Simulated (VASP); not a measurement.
# Ba3AlP (Pm-3m) in VASP: single point with PBE

Aim: the single point of Ba3AlP with PBE.

All numbers are computed with VASP 6.6.1; they aren't measurements. Logs are shortened: lines on timing, memory, paths and dates and some standing lists are left out, and cuts for length are marked.

## (1) The cell of the first run

Symmetry: Pm-3m, No. 221, cubic system. Conventional cell: a = 6.171 Å, b = 6.171 Å, c = 6.171 Å, α = 90.00°, β = 90.00°, γ = 90.00°. Ba (site symmetry 4/mmm) has 2 P at 3.09 Å within 4.1 Å. Within 5.7 Å of Al (site symmetry m-3m) lie 12 Ba at 4.36 Å and 8 P at 5.34 Å. Within 4.1 Å of P (site symmetry m-3m) lie 6 Ba at 3.09 Å.

## (2) Single point, PBE

The input, INCAR:

```
  ALGO = Normal
  EDIFF = 1E-6
  ENCUT = 500
  GGA = PE
  GGA_COMPAT = False
  ISIF = 2
  ISMEAR = 1
  LASPH = True
  LCHARG = True
  LELF = True
  LREAL = False
  LVHAR = True
  LWAVE = False
  NBANDS = 27
  NELM = 120
  PREC = Accurate
  SIGMA = 0.1
```

The input, KPOINTS:

```
k-points
0
Gamma
  6 6 6
```

The input, POSCAR:

```
Ba3AlP
1.0
    6.1712287464      0.0000000000      0.0000000000
    0.0000000000      6.1712287464      0.0000000000
    0.0000000000      0.0000000000      6.1712287464
Ba Al P
3 1 1
Direct
    0.5000000000      0.5000000000      0.0000000000
    0.5000000000      0.0000000000      0.5000000000
    0.0000000000      0.5000000000      0.5000000000
    0.0000000000      0.0000000000      0.0000000000
    0.5000000000      0.5000000000      0.5000000000
```

Potentials or basis: VASP PAW PBE potentials, release 64 (Ba_sv, Al, P).

Run with:

```console
$ cat potpaw_PBE.64/Ba_sv/POTCAR potpaw_PBE.64/Al/POTCAR potpaw_PBE.64/P/POTCAR > POTCAR
$ mpirun -np 1 vasp_std > vasp.out
```

OUTCAR:

```text
EDIFF = 1E-6
   ENCUT = 500
   GGA = PE
   ISIF = 2
   ISMEAR = 1
   LASPH = True
   LREAL = False
   NELM = 120
   PREC = Accurate

 ion  position               nearest neighbor table
   1  0.500  0.500  0.000-   5 3.09   5 3.09   2 4.36   2 4.36   3 4.36   3 4.36   2 4.36   2 4.36
                             3 4.36   3 4.36
   2  0.500  0.000  0.500-   5 3.09   5 3.09   1 4.36   1 4.36   1 4.36   3 4.36   3 4.36   1 4.36
                             3 4.36   3 4.36
   3  0.000  0.500  0.500-   5 3.09   5 3.09   1 4.36   1 4.36   2 4.36   1 4.36   2 4.36   2 4.36
                             1 4.36   2 4.36
   4  0.000  0.000  0.000-
   5  0.500  0.500  0.500-   1 3.09   2 3.09   3 3.09   1 3.09   2 3.09   3 3.09

  LATTYP: Found a simple cubic cell.
 ALAT       =     6.1712287464

  Lattice vectors:

 A1 = (   6.1712287464,   0.0000000000,   0.0000000000)
 A2 = (   0.0000000000,   6.1712287464,   0.0000000000)
 A3 = (   0.0000000000,   0.0000000000,   6.1712287464)

Analysis of symmetry for initial positions (statically):
=====================================================================
 Subroutine PRICEL returns:
 Original cell was already a primitive cell.

 Routine SETGRP: Setting up the symmetry group for a
 simple cubic supercell.

 Subroutine GETGRP returns: Found 48 space group operations
 (whereof 48 operations were pure point group operations)
 out of a pool of 48 trial point group operations.

The static configuration has the point symmetry O_h .

Analysis of symmetry for dynamics (positions and initial velocities):
=====================================================================
 Subroutine PRICEL returns:
 Original cell was already a primitive cell.

 Routine SETGRP: Setting up the symmetry group for a
 simple cubic supercell.

 Subroutine GETGRP returns: Found 48 space group operations
 (whereof 48 operations were pure point group operations)
 out of a pool of 48 trial point group operations.

The dynamic configuration has the point symmetry O_h .

 Subroutine INISYM returns: Found 48 space group operations
 (whereof 48 operations are pure point group operations),
 and found     1 'primitive' translations

----------------------------------------------------------------------------------------

                                     Primitive cell

  volume of cell :     235.0255

  direct lattice vectors                    reciprocal lattice vectors
     6.171228746  0.000000000  0.000000000     0.162042284  0.000000000  0.000000000
     0.000000000  6.171228746  0.000000000     0.000000000  0.162042284  0.000000000
     0.000000000  0.000000000  6.171228746     0.000000000  0.000000000  0.162042284

  length of vectors
     6.171228746  6.171228746  6.171228746     0.162042284  0.162042284  0.162042284

  position of ions in fractional coordinates (direct lattice)
     0.500000000  0.500000000  0.000000000
     0.500000000  0.000000000  0.500000000
     0.000000000  0.500000000  0.500000000
     0.000000000  0.000000000  0.000000000
     0.500000000  0.500000000  0.500000000

  ion indices of the primitive-cell ions
   primitive index   ion index
                 1           1
                 2           2
                 3           3
                 4           4
                 5           5

----------------------------------------------------------------------------------------

 KPOINTS: k-points

Automatic generation of k-mesh.
 Grid dimensions read from file:
 generate k-points for:    6    6    6

 Generating k-lattice:

  Cartesian coordinates                     Fractional coordinates (reciprocal lattice)
     0.027007047  0.000000000  0.000000000     0.166666667  0.000000000  0.000000000
     0.000000000  0.027007047  0.000000000     0.000000000  0.166666667  0.000000000
     0.000000000  0.000000000  0.027007047     0.000000000  0.000000000  0.166666667

  Length of vectors
     0.027007047  0.027007047  0.027007047

  Shift w.r.t. Gamma in fractional coordinates (k-lattice)
     0.000000000  0.000000000  0.000000000

 Subroutine IBZKPT returns following result:
 ===========================================

 Found     20 irreducible k-points:

 Following reciprocal coordinates:
            Coordinates               Weight
  0.000000  0.000000  0.000000      1.000000
  0.166667  0.000000  0.000000      6.000000
  0.333333  0.000000  0.000000      6.000000
  0.500000  0.000000  0.000000      3.000000
  0.166667  0.166667  0.000000     12.000000
  0.333333  0.166667  0.000000     24.000000
[... 12 lines left out ...]
  0.500000  0.500000  0.333333      6.000000
  0.500000  0.500000  0.500000      1.000000
   k-points           NKPTS =     20   k-points in BZ     NKDIM =     20   number of bands    NBANDS=     27
   number of dos      NEDOS =    301   number of ions     NIONS =      5
   total plane-waves  NPLWV = 110592
   dimension x,y,z NGX =    48 NGY =   48 NGZ =   48
   dimension x,y,z NGXF=    96 NGYF=   96 NGZF=   96
   ions per type =               3   1   1
   NGX,Y,Z   is equivalent  to a cutoff of  12.93, 12.93, 12.93 a.u.
   NGXF,Y,Z  is equivalent  to a cutoff of  25.86, 25.86, 25.86 a.u.
 SYSTEM =  unknown system
   PREC   = accura    normal or accurate (medium, high low for compatibility)
   ISTART =      0    job   : 0-new  1-cont  2-samecut
   ICHARG =      2    charge: 1-file 2-atom 10-const
   ISPIN  =      1    spin polarized calculation?
   LNONCOLLINEAR =      F non collinear calculations
   LSORBIT =      F    spin-orbit coupling
   LASPH  =      T    aspherical Exc in radial PAW
   ENCUT  =  500.0 eV  36.75 Ry    6.06 a.u.  11.25 11.25 11.25*2*pi/ulx,y,z
   NELM   =    120;   NELMIN=  2; NELMDL= -5     # of ELM steps
   EDIFF  = 0.1E-05   stopping-criterion for ELM
   LREAL  =      F    real-space projection
   EDIFFG = 0.1E-04   stopping-criterion for IOM
   NSW    =      0    number of steps for IOM
   IBRION =     -1    ionic relax: 0-MD 1-quasi-New 2-CG
   NFREE  =      0    steps in history (QN), initial steepest desc. (CG)
   ISIF   =      2    stress and relaxation
   ISYM   =      2    0-nonsym 1-usesym 2-fastsym
   POTIM  = 0.5000    time-step for ionic-motion
   TEBEG  =    0.0;   TEEND  =   0.0 temperature during run
   PSTRESS=    0.0 pullay stress
   NELECT =      38.0000    total number of electrons
   NUPDOWN=      -1.0000    fix difference up-down
   EMIN   =  10.00;   EMAX   =-10.00  energy-range for DOS
   EFERMI =   0.00;   METHOD = LEGACY
   ISMEAR =     1;   SIGMA  =   0.10  broadening in eV -4-tet -1-fermi 0-gaus
   EFERMI_NEDOS =   21; number of points for ismear=-14 and -15
   IALGO  =     38    algorithm
   IMIX   =      4    mixing-type and parameters
     AMIX     =   0.40;   BMIX     =  1.00
     AMIX_MAG =   1.60;   BMIX_MAG =  1.00
  volume/ion in A,a.u.               =      47.01       317.21
  Fermi-wavevector in a.u.,A,eV,Ry     =   0.891862  1.685375 10.822319  0.795418
  Thomas-Fermi vector in A             =   2.013737
   LORBIT       =      0    0 simple, 1 ext, 2 COOP (PROOUT), +10 PAW based schemes
   GGA     = PE    functional components
   LHFCALC =     F    Hartree Fock is set to
   AEXX    =    0.0000 exact exchange contribution
   IVDW    =     0    specifies the selected vdW correction
   LEPSILON=     F    determine dielectric tensor
   LRPA    =     F    only Hartree local field effects (RPA)
 non-spin polarized calculation
 Methfessel and Paxton  Order N= 1 SIGMA  =   0.10
  energy-cutoff  :      500.00
  volume of cell :      235.03
 maximum number of plane-waves:      6031
 NGX is ok and might be reduce to    48

 number of electron      38.0000003 magnetization

 Free energy of the ion-electron system (eV)
  ---------------------------------------------------
  ext. energy  EPLUGINS =         0.00000000
  ---------------------------------------------------
  free energy    TOTEN  =       -16.31702134 eV

  energy without entropy =      -16.31037609  energy(sigma->0) =      -16.31480626

 E-fermi :   1.7542     XC(G=0):  -7.6092

 val. band max:        1.7305527375   @ k =   0.5000   0.3333   0.0000
 cond. band min:       1.7766722247   @ k =   0.3333   0.3333   0.0000
 fundamental gap:      0.0461194872
 Fermi energy:         1.7541940010

 k-point     1 :       0.0000    0.0000    0.0000
  band No.  band energies     occupation
      1     -26.5009      2.00000
      2     -26.4417      2.00000
      3     -26.4417      2.00000
      4     -11.9256      2.00000
      5     -11.9256      2.00000
      6     -11.9256      2.00000
[... 19 lines left out ...]
     26       2.9045     -0.00000
     27       4.8429      0.00000

 k-point     2 :       0.1667    0.0000    0.0000
  band No.  band energies     occupation
      1     -26.4974      2.00000
      2     -26.4451      2.00000
      3     -26.4417      2.00000
      4     -11.9118      2.00000
      5     -11.9103      2.00000
      6     -11.9103      2.00000
[... 19 lines left out ...]
     26       3.7505     -0.00000
     27       4.6455      0.00000

 k-point     3 :       0.3333    0.0000    0.0000
  band No.  band energies     occupation
      1     -26.4883      2.00000
      2     -26.4539      2.00000
      3     -26.4416      2.00000
      4     -11.8728      2.00000
      5     -11.8728      2.00000
      6     -11.8660      2.00000
[... 19 lines left out ...]
     26       4.2479      0.00000
     27       4.2669      0.00000

 k-point     4 :       0.5000    0.0000    0.0000
  band No.  band energies     occupation
      1     -26.4812      2.00000
      2     -26.4610      2.00000
      3     -26.4416      2.00000
      4     -11.8470      2.00000
      5     -11.8470      2.00000
      6     -11.7894      2.00000
[... 19 lines left out ...]
     26       4.3623      0.00000
     27       4.3623      0.00000
[... 396 lines left out ...]
      4     -12.2325      2.00000
      5     -11.8932      2.00000
      6     -11.8833      2.00000
[... 19 lines left out ...]
     26       4.2810      0.00000
     27       4.3497      0.00000

 k-point    19 :       0.5000    0.5000    0.3333
  band No.  band energies     occupation
      1     -26.4609      2.00000
      2     -26.4607      2.00000
      3     -26.4607      2.00000
      4     -12.2803      2.00000
      5     -11.9102      2.00000
      6     -11.8877      2.00000
[... 19 lines left out ...]
     26       4.1571      0.00000
     27       4.2400      0.00000

 k-point    20 :       0.5000    0.5000    0.5000
  band No.  band energies     occupation
      1     -26.4607      2.00000
      2     -26.4607      2.00000
      3     -26.4607      2.00000
      4     -12.3305      2.00000
      5     -11.9096      2.00000
      6     -11.9096      2.00000
[... 19 lines left out ...]
     26       4.0401      0.00000
     27       4.1123      0.00000

------------------------ aborting loop because EDIFF is reached ----------------------------------------

  FORCE on cell =-STRESS in cart. coord.  units (eV):
  Direction    XX          YY          ZZ          XY          YZ          ZX
  --------------------------------------------------------------------------------------
  -------------------------------------------------------------------------------------
  Total        0.4851670      0.4851670      0.4851670      0.0000000     -0.0000000      0.0000000
  in kB        3.3074012      3.3074012      3.3074012      0.0000000     -0.0000000      0.0000000
  external PRESSURE =       3.3074012 kB  Pullay stress =       0.0000000 kB

 VOLUME and BASIS-vectors are now :
 -----------------------------------------------------------------------------
  energy-cutoff  :      500.00
  volume of cell :      235.03
      direct lattice vectors                 reciprocal lattice vectors
     6.171228746  0.000000000  0.000000000     0.162042284  0.000000000  0.000000000
     0.000000000  6.171228746  0.000000000     0.000000000  0.162042284  0.000000000
     0.000000000  0.000000000  6.171228746     0.000000000  0.000000000  0.162042284

 POSITION                                       TOTAL-FORCE (eV/Angst)
 -----------------------------------------------------------------------------------
      3.08561      3.08561      0.00000         0.000000      0.000000      0.000000
      3.08561      0.00000      3.08561         0.000000      0.000000      0.000000
      0.00000      3.08561      3.08561         0.000000      0.000000      0.000000
      0.00000      0.00000      0.00000         0.000000      0.000000      0.000000
      3.08561      3.08561      3.08561         0.000000      0.000000      0.000000
 -----------------------------------------------------------------------------------
    total drift:                                0.000000     -0.000000     -0.000000

  FREE ENERGIE OF THE ION-ELECTRON SYSTEM (eV)
  ---------------------------------------------------
  free  energy   TOTEN  =       -16.3170213439 eV

  energy  without entropy=      -16.3103760891  energy(sigma->0) =      -16.31480626
```

Wall time 2 min (1 thread of Intel Xeon 8481C, shared host); peak memory 0.39 GiB.

Results:

| Quantity | Value |
| --- | --- |
| Free energy | -16.3170 eV |
| Pressure | 0.3 GPa |
| Band gap on the k mesh | zero (bands 19 and 20 overlap by 0.45 eV) |

Levels at points of the mesh, in eV from the Fermi level:
```tsv
k point	band 16	band 17	band 18	band 19	band 20	band 21	band 22	band 23
(0.00, 0.00, 0.00)	-0.37	-0.37	0.36	0.36	0.59	0.59	0.59	0.95
(0.50, 0.00, 0.00)	-1.18	-0.66	-0.66	0.11	0.11	0.89	1.30	1.78
(0.50, 0.50, 0.00)	-2.27	-0.95	-0.45	-0.45	-0.07	1.82	1.82	1.82
(0.50, 0.50, 0.50)	-2.45	-2.45	0.11	0.11	0.11	1.51	1.51	1.51
```

Caveat: spin-orbit coupling is left out, which moves the levels of the heavy elements.

The gap in the log of VASP goes by the Fermi energy; the results here count the filled bands.